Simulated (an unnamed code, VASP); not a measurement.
**SnSe: VASP beside the unnamed code**

```xyz
2
Lattice="0.0000 2.7937 2.7937 2.7937 0.0000 2.7937 2.7937 2.7937 0.0000" Properties=species:S:1:pos:R:3 pbc="T T T"
Sn    0.0000    0.0000    0.0000
Se    2.7937    2.7937    2.7937
```

Change from the starting cell: volume scaled by 0.8, crystal datasets.

Alike in both runs: task single point; functional r2SCAN; k mesh 12 × 12 × 12; occupations fermi-dirac, width 0.1 eV; no spin polarisation.

|  | VASP | unnamed code |
| --- | --- | --- |
| version | VASP 6.6.1 | unnamed code |
| potentials or method | VASP PAW PBE potentials, release 64 (Sn_d, Se), cutoff 520 eV | all-electron PAW with datasets made for the crystal, scalar-relativistic |

VASP gave:

- pressure (GPa): 19.0

**Question.** Which values does the unnamed code return?

**Answer.** Pressure (GPa): 18.9.

VASP's potentials were made for PBE, not for r2SCAN. The unnamed code ran all-electron here, and VASP with PAW potentials.

Cost of the runs:

|  | VASP | unnamed code |
| --- | --- | --- |
| wall time | not given | 11 s |
| run on | 1 core | 1 thread |
| processor | Intel Xeon 6975P-C (Granite Rapids) | Intel Xeon 6975P-C (Granite Rapids) |
| launch command | `mpirun -np 1 vasp_std > vasp.out` | `dft run input.yaml --threads 1 --pin off --max-ram 2048MiB --backend cpu --events-out ev --progress --plain --runs-dir out` |

Each time is that of a single run on a host shared with other jobs, which can slow it. A run may also have computed things that aren't shown. The unnamed code was a development build.
